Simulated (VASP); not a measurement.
# Co (Im-3m) in VASP: further runs

Co is run at these levels: PBE; tasks: single point.

Program: VASP 6.6.1. These are calculated values, not measurements. Logs are shortened: lines on timing, memory, paths and dates and some standing lists are left out, and cuts for length are marked.

**1. The cell of the first run**

It takes space group Im-3m (No. 229, cubic). Conventional cell: a = 2.812 Å, b = 2.812 Å, c = 2.812 Å, α = 90.00°, β = 90.00°, γ = 90.00°. Co (site symmetry m-3m) has 14 Co at 2.43 to 2.81 Å within 3.2 Å.

This isn't the form of Co at room conditions, which is hcp.

**2. Single point, PBE**

File INCAR:

```
PREC = Accurate
ENCUT = 520
EDIFF = 1E-7
ISMEAR = -1
SIGMA = 0.08
LREAL = F
LASPH = T
NELM = 60
ALGO = Normal
ISIF = 2
LWAVE = F
LCHARG = F
GGA = PE
NBANDS = 10
```

File KPOINTS:

```
Automatic mesh
0
Gamma
  16 16 16
```

File POSCAR:

```
Co
1.0
   -1.4057930516      1.4057930516      1.4057930516
    1.4057930516     -1.4057930516      1.4057930516
    1.4057930516      1.4057930516     -1.4057930516
Co
1
Direct
    0.0000000000      0.0000000000      0.0000000000
```

Potentials or basis: VASP PAW PBE potentials, release 64 (Co).

On the command line:

```sh
$ cat potpaw_PBE.64/Co/POTCAR > POTCAR
$ mpirun -np 1 vasp_std > vasp.out
```

OUTCAR:

```text
PREC = Accurate
   ENCUT = 520
   EDIFF = 1E-7
   ISMEAR = -1
   LREAL = F
   LASPH = T
   NELM = 60
   ISIF = 2
   GGA = PE

 ion  position               nearest neighbor table
   1  0.000  0.000  0.000-

  LATTYP: Found a body centered cubic cell.
 ALAT       =     2.8115861032

  Lattice vectors:

 A1 = (  -1.4057930516,   1.4057930516,   1.4057930516)
 A2 = (   1.4057930516,  -1.4057930516,   1.4057930516)
 A3 = (   1.4057930516,   1.4057930516,  -1.4057930516)

Analysis of symmetry for initial positions (statically):
=====================================================================
 Subroutine PRICEL returns:
 Original cell was already a primitive cell.

 Routine SETGRP: Setting up the symmetry group for a
 body centered cubic supercell.

 Subroutine GETGRP returns: Found 48 space group operations
 (whereof 48 operations were pure point group operations)
 out of a pool of 48 trial point group operations.

The static configuration has the point symmetry O_h .

Analysis of symmetry for dynamics (positions and initial velocities):
=====================================================================
 Subroutine PRICEL returns:
 Original cell was already a primitive cell.

 Routine SETGRP: Setting up the symmetry group for a
 body centered cubic supercell.

 Subroutine GETGRP returns: Found 48 space group operations
 (whereof 48 operations were pure point group operations)
 out of a pool of 48 trial point group operations.

The dynamic configuration has the point symmetry O_h .

 Subroutine INISYM returns: Found 48 space group operations
 (whereof 48 operations are pure point group operations),
 and found     1 'primitive' translations

----------------------------------------------------------------------------------------

                                     Primitive cell

  volume of cell :      11.1128

  direct lattice vectors                    reciprocal lattice vectors
    -1.405793052  1.405793052  1.405793052     0.000000000  0.355671128  0.355671128
     1.405793052 -1.405793052  1.405793052     0.355671128  0.000000000  0.355671128
     1.405793052  1.405793052 -1.405793052     0.355671128  0.355671128  0.000000000

  length of vectors
     2.434904990  2.434904990  2.434904990     0.502994933  0.502994933  0.502994933

  position of ions in fractional coordinates (direct lattice)
     0.000000000  0.000000000  0.000000000

  ion indices of the primitive-cell ions
   primitive index   ion index
                 1           1

----------------------------------------------------------------------------------------

 KPOINTS: Automatic mesh

Automatic generation of k-mesh.
 Grid dimensions read from file:
 generate k-points for:   16   16   16

 Generating k-lattice:

  Cartesian coordinates                     Fractional coordinates (reciprocal lattice)
     0.000000000  0.022229445  0.022229445     0.062500000  0.000000000  0.000000000
     0.022229445  0.000000000  0.022229445     0.000000000  0.062500000  0.000000000
     0.022229445  0.022229445  0.000000000     0.000000000  0.000000000  0.062500000

  Length of vectors
     0.031437183  0.031437183  0.031437183

  Shift w.r.t. Gamma in fractional coordinates (k-lattice)
     0.000000000  0.000000000  0.000000000

 Subroutine IBZKPT returns following result:
 ===========================================

 Found    145 irreducible k-points:

 Following reciprocal coordinates:
            Coordinates               Weight
  0.000000  0.000000  0.000000      1.000000
  0.062500  0.000000  0.000000     12.000000
  0.125000  0.000000  0.000000     12.000000
  0.187500  0.000000  0.000000     12.000000
  0.250000  0.000000  0.000000     12.000000
  0.312500  0.000000  0.000000     12.000000
[... 16 lines left out ...]
  0.187500  0.187500  0.000000     24.000000
  0.250000  0.187500  0.000000     48.000000
 [... further k-points ...]
   k-points           NKPTS =    145   k-points in BZ     NKDIM =    145   number of bands    NBANDS=     10
   number of dos      NEDOS =    301   number of ions     NIONS =      1
   total plane-waves  NPLWV =   5832
   dimension x,y,z NGX =    18 NGY =   18 NGZ =   18
   dimension x,y,z NGXF=    36 NGYF=   36 NGZF=   36
   ions per type =               1
   NGX,Y,Z   is equivalent  to a cutoff of  12.29, 12.29, 12.29 a.u.
   NGXF,Y,Z  is equivalent  to a cutoff of  24.58, 24.58, 24.58 a.u.
 SYSTEM =  unknown system
   PREC   = accura    normal or accurate (medium, high low for compatibility)
   ISTART =      0    job   : 0-new  1-cont  2-samecut
   ICHARG =      2    charge: 1-file 2-atom 10-const
   ISPIN  =      1    spin polarized calculation?
   LNONCOLLINEAR =      F non collinear calculations
   LSORBIT =      F    spin-orbit coupling
   LASPH  =      T    aspherical Exc in radial PAW
   ENCUT  =  520.0 eV  38.22 Ry    6.18 a.u.   4.53  4.53  4.53*2*pi/ulx,y,z
   NELM   =     60;   NELMIN=  2; NELMDL= -5     # of ELM steps
   EDIFF  = 0.1E-06   stopping-criterion for ELM
   LREAL  =      F    real-space projection
   EDIFFG = 0.1E-05   stopping-criterion for IOM
   NSW    =      0    number of steps for IOM
   IBRION =     -1    ionic relax: 0-MD 1-quasi-New 2-CG
   NFREE  =      0    steps in history (QN), initial steepest desc. (CG)
   ISIF   =      2    stress and relaxation
   ISYM   =      2    0-nonsym 1-usesym 2-fastsym
   POTIM  = 0.5000    time-step for ionic-motion
   TEBEG  =    0.0;   TEEND  =   0.0 temperature during run
   PSTRESS=    0.0 pullay stress
   NELECT =       9.0000    total number of electrons
   NUPDOWN=      -1.0000    fix difference up-down
   EMIN   =  10.00;   EMAX   =-10.00  energy-range for DOS
   EFERMI =   0.00;   METHOD = LEGACY
   ISMEAR =    -1;   SIGMA  =   0.08  broadening in eV -4-tet -1-fermi 0-gaus
   EFERMI_NEDOS =   21; number of points for ismear=-14 and -15
   IALGO  =     38    algorithm
   IMIX   =      4    mixing-type and parameters
     AMIX     =   0.40;   BMIX     =  1.00
     AMIX_MAG =   1.60;   BMIX_MAG =  1.00
  volume/ion in A,a.u.               =      11.11        74.99
  Fermi-wavevector in a.u.,A,eV,Ry     =   1.525976  2.883676 31.682550  2.328602
  Thomas-Fermi vector in A             =   2.634072
   LORBIT       =      0    0 simple, 1 ext, 2 COOP (PROOUT), +10 PAW based schemes
   GGA     = PE    functional components
   LHFCALC =     F    Hartree Fock is set to
   AEXX    =    0.0000 exact exchange contribution
   IVDW    =     0    specifies the selected vdW correction
   LEPSILON=     F    determine dielectric tensor
   LRPA    =     F    only Hartree local field effects (RPA)
 non-spin polarized calculation
  energy-cutoff  :      520.00
  volume of cell :       11.11
 maximum number of plane-waves:       321
   NGX =  9   NGY =  9   NGZ =  9

 number of electron       8.9999994 magnetization

 Free energy of the ion-electron system (eV)
  ---------------------------------------------------
  ext. energy  EPLUGINS =         0.00000000
  ---------------------------------------------------
  free energy    TOTEN  =        -6.61743376 eV

  energy without entropy =       -6.53612466  energy(sigma->0) =       -6.57677921

 E-fermi :   9.7181     XC(G=0): -13.2741

 val. band max:        9.7181154236   @ k =  -0.4375   0.4375   0.3750
 cond. band min:       9.7301472633   @ k =  -0.4375  -0.4375   0.2500
 fundamental gap:      0.0120318396
 Fermi energy:         9.7181408843

 k-point     1 :       0.0000    0.0000    0.0000
  band No.  band energies     occupation
      1       1.1478      2.00000
      2       8.0307      2.00000
      3       8.0307      2.00000
      4       8.0307      2.00000
      5       9.4684      1.91557
      6       9.4684      1.91557
      7      35.2911      0.00000
      8      35.2911      0.00000
      9      35.2911      0.00000
     10      40.5552      0.00000

 k-point     2 :       0.0625    0.0000    0.0000
  band No.  band energies     occupation
      1       1.3096      2.00000
      2       7.9883      2.00000
      3       8.0264      2.00000
      4       8.1120      2.00000
      5       9.4252      1.94991
      6       9.4717      1.91217
      7      34.1881      0.00000
      8      35.0466      0.00000
      9      35.1578      0.00000
     10      39.6905      0.00000

 k-point     3 :       0.1250    0.0000    0.0000
  band No.  band energies     occupation
      1       1.7848      2.00000
      2       7.8691      2.00000
      3       8.0004      2.00000
      4       8.3487      2.00000
      5       9.3270      1.98506
      6       9.4826      1.89995
      7      31.7021      0.00000
      8      34.1574      0.00000
      9      34.8386      0.00000
     10      38.0095      0.00000

 k-point     4 :       0.1875    0.0000    0.0000
  band No.  band energies     occupation
      1       2.5379      2.00000
      2       7.6942      2.00000
      3       7.9325      2.00000
      4       8.7172      1.99999
      5       9.2487      1.99436
      6       9.5032      1.87247
      7      28.7245      0.00000
      8      32.7934      0.00000
      9      34.4706      0.00000
     10      35.8927      0.00000
[... 222 lines left out ...]
 k-point    22 :       0.4375    0.1250   -0.0000
  band No.  band energies     occupation
      1       5.6984      2.00000
      2       7.0323      2.00000
      3       8.6016      2.00000
      4       9.3983      1.96397
      5       9.9267      0.13731
      6      12.2685      0.00000
      7      17.0942      0.00000
      8      25.4496      0.00000
      9      29.2326      0.00000
     10      35.2503      0.00000

 k-point    23 :       0.1875    0.1875    0.0000
  band No.  band energies     occupation
      1       4.7867      2.00000
      2       7.3472      2.00000
      3       7.4861      2.00000
      4       9.1586      1.99817
      5       9.6594      1.35135
      6      10.2188      0.00382
      7      24.4946      0.00000
      8      25.3117      0.00000
      9      31.1551      0.00000
     10      36.0026      0.00000

 k-point    24 :       0.2500    0.1875    0.0000
  band No.  band energies     occupation
      1       5.5623      2.00000
      2       7.1752      2.00000
      3       7.5311      2.00000
      4       9.2350      1.99525
      5       9.7164      1.01114
      6      11.0543      0.00000
      7      21.9563      0.00000
      8      24.0590      0.00000
      9      30.1917      0.00000
     10      36.1534      0.00000

 [... further k-points ...]

------------------------ aborting loop because EDIFF is reached ----------------------------------------

  FORCE on cell =-STRESS in cart. coord.  units (eV):
  Direction    XX          YY          ZZ          XY          YZ          ZX
  --------------------------------------------------------------------------------------
  -------------------------------------------------------------------------------------
  Total       -0.7743238     -0.7743238     -0.7743238      0.0000000     -0.0000000      0.0000000
  in kB     -111.6372151   -111.6372151   -111.6372151      0.0000000     -0.0000000      0.0000000
  external PRESSURE =    -111.6372151 kB  Pullay stress =       0.0000000 kB

 VOLUME and BASIS-vectors are now :
 -----------------------------------------------------------------------------
  energy-cutoff  :      520.00
  volume of cell :       11.11
      direct lattice vectors                 reciprocal lattice vectors
    -1.405793052  1.405793052  1.405793052     0.000000000  0.355671128  0.355671128
     1.405793052 -1.405793052  1.405793052     0.355671128  0.000000000  0.355671128
     1.405793052  1.405793052 -1.405793052     0.355671128  0.355671128  0.000000000

 POSITION                                       TOTAL-FORCE (eV/Angst)
 -----------------------------------------------------------------------------------
      0.00000      0.00000      0.00000        -0.000000     -0.000000     -0.000000
 -----------------------------------------------------------------------------------
    total drift:                                0.000000      0.000000      0.000000

  FREE ENERGIE OF THE ION-ELECTRON SYSTEM (eV)
  ---------------------------------------------------
  free  energy   TOTEN  =        -6.6174337563 eV

  energy  without entropy=       -6.5361246559  energy(sigma->0) =       -6.57677921
```

Run time: 6.5 s. Hardware: 1 thread of Intel Xeon 6975P-C (Granite Rapids), shared host; peak memory 0.12 GiB.

What came out:

```yaml
Free_energy: -6.6174 eV
Pressure: -11.2 GPa
Band_gap_on_the_k_mesh: zero (an odd number of electrons rules out a gap without spin polarisation)
```

Caveat: the cell stands under tension; the run has no spin polarisation.

**3. Single point, PBE, collinear spin, ferromagnetic start**

File INCAR:

```
  PREC = Accurate
  ENCUT = 520
  EDIFF = 1E-6
  ISMEAR = -1
  SIGMA = 0.08
  LREAL = False
  LASPH = True
  NELM = 150
  ALGO = Normal
  ISIF = 2
  LWAVE = False
  LCHARG = True
  ISPIN = 2
  MAGMOM = 2
  LORBIT = 11
  LMAXMIX = 4
  GGA = PE
  LELF = True
  LVHAR = True
  NBANDS = 14
```

File KPOINTS:

```
regular mesh
0
Gamma
  16 16 16
```

POSCAR is that of step 2.

Potentials or basis: VASP PAW PBE potentials, release 64 (Co).

On the command line:

```sh
$ cat potpaw_PBE.64/Co/POTCAR > POTCAR
$ mpirun -np 1 vasp_std > vasp.out
```

OUTCAR:

```text
PREC = Accurate
   ENCUT = 520
   EDIFF = 1E-6
   ISMEAR = -1
   LREAL = False
   LASPH = True
   NELM = 150
   ISIF = 2
   ISPIN = 2
   LORBIT = 11
   GGA = PE

 ion  position               nearest neighbor table
   1  0.000  0.000  0.000-

  LATTYP: Found a body centered cubic cell.
 ALAT       =     2.8115861032

  Lattice vectors:

 A1 = (  -1.4057930516,   1.4057930516,   1.4057930516)
 A2 = (   1.4057930516,  -1.4057930516,   1.4057930516)
 A3 = (   1.4057930516,   1.4057930516,  -1.4057930516)

Analysis of symmetry for initial positions (statically):
=====================================================================
 Subroutine PRICEL returns:
 Original cell was already a primitive cell.

 Routine SETGRP: Setting up the symmetry group for a
 body centered cubic supercell.

 Subroutine GETGRP returns: Found 48 space group operations
 (whereof 48 operations were pure point group operations)
 out of a pool of 48 trial point group operations.

The static configuration has the point symmetry O_h .

Analysis of symmetry for dynamics (positions and initial velocities):
=====================================================================
 Subroutine PRICEL returns:
 Original cell was already a primitive cell.

 Routine SETGRP: Setting up the symmetry group for a
 body centered cubic supercell.

 Subroutine GETGRP returns: Found 48 space group operations
 (whereof 48 operations were pure point group operations)
 out of a pool of 48 trial point group operations.

The dynamic configuration has the point symmetry O_h .

Analysis of structural, dynamic, and magnetic symmetry:
=====================================================================
 Subroutine PRICEL returns:
 Original cell was already a primitive cell.

 Routine SETGRP: Setting up the symmetry group for a
 body centered cubic supercell.

 Subroutine GETGRP returns: Found 48 space group operations
 (whereof 48 operations were pure point group operations)
 out of a pool of 48 trial point group operations.

The overall configuration has the point symmetry O_h .

[... 160 lines left out ...]
      7      35.4123      0.00000
      8      35.4123      0.00000
      9      35.4123      0.00000
     10      40.5128      0.00000
     11      40.5128      0.00000
     12      42.2044      0.00000
     13      42.2044      0.00000
     14      42.2044      0.00000
[... 379 lines left out ...]
      3       6.8993      1.00000
      4       8.1978      1.00000
      5       8.6047      1.00000
      6      10.3299      0.31334
      7      21.6957      0.00000
      8      23.8570      0.00000
      9      30.0419      0.00000
     10      36.1244      0.00000
     11      39.9042      0.00000
     12      43.8861      0.00000
     13      46.2021      0.00000
     14      48.2395      0.00000

 [... further k-points ...]

 spin component 2

 k-point     1 :       0.0000    0.0000    0.0000
  band No.  band energies     occupation
      1       1.1767      1.00000
      2       8.7970      1.00000
      3       8.7970      1.00000
      4       8.7970      1.00000
      5      10.6041      0.01461
      6      10.6041      0.01460
      7      35.1708      0.00000
      8      35.1708      0.00000
      9      35.1708      0.00000
     10      40.5861      0.00000
     11      40.5861      0.00000
     12      42.9537      0.00000
     13      43.0302      0.00000
     14      43.0326      0.00000
[... 379 lines left out ...]
      3       8.1463      1.00000
      4      10.2617      0.51715
      5      10.8104      0.00112
      6      11.8195      0.00000
      7      22.2441      0.00000
      8      24.2831      0.00000
      9      30.3627      0.00000
     10      36.1818      0.00000
     11      40.1197      0.00000
     12      44.2145      0.00000
     13      48.0967      0.00000
     14      49.9293      0.00000

 [... further k-points ...]

------------------------ aborting loop because EDIFF is reached ----------------------------------------

  FORCE on cell =-STRESS in cart. coord.  units (eV):
  Direction    XX          YY          ZZ          XY          YZ          ZX
  --------------------------------------------------------------------------------------
  -------------------------------------------------------------------------------------
  Total       -0.0550723     -0.0550723     -0.0550723      0.0000000      0.0000000     -0.0000000
  in kB       -7.9399887     -7.9399887     -7.9399887      0.0000000      0.0000000     -0.0000000
  external PRESSURE =      -7.9399887 kB  Pullay stress =       0.0000000 kB

 VOLUME and BASIS-vectors are now :
 -----------------------------------------------------------------------------
  energy-cutoff  :      520.00
  volume of cell :       11.11
      direct lattice vectors                 reciprocal lattice vectors
    -1.405793052  1.405793052  1.405793052     0.000000000  0.355671128  0.355671128
     1.405793052 -1.405793052  1.405793052     0.355671128  0.000000000  0.355671128
     1.405793052  1.405793052 -1.405793052     0.355671128  0.355671128  0.000000000

 POSITION                                       TOTAL-FORCE (eV/Angst)
 -----------------------------------------------------------------------------------
      0.00000      0.00000      0.00000        -0.000000      0.000000     -0.000000
 -----------------------------------------------------------------------------------
    total drift:                                0.000000      0.000000      0.000000

  FREE ENERGIE OF THE ION-ELECTRON SYSTEM (eV)
  ---------------------------------------------------
  free  energy   TOTEN  =        -6.9620034401 eV

  energy  without entropy=       -6.9287845766  energy(sigma->0) =       -6.94539401

 total charge

# of ion       s       p       d       tot
------------------------------------------
    1        0.479   0.513   7.229   8.221

 magnetization (x)

# of ion       s       p       d       tot
------------------------------------------
    1       -0.004  -0.045   1.815   1.766
```

Wall time 18 s (1 thread of Intel Xeon 6975P-C (Granite Rapids), shared host); peak memory 0.15 GiB.

What came out:

- Free energy: -6.9620 eV
- Pressure: -0.8 GPa
- Net moment: 1.74 μB per cell
- Site moments: Co +1.77 μB
- Valence electrons inside the program's atomic spheres: Co 8.22
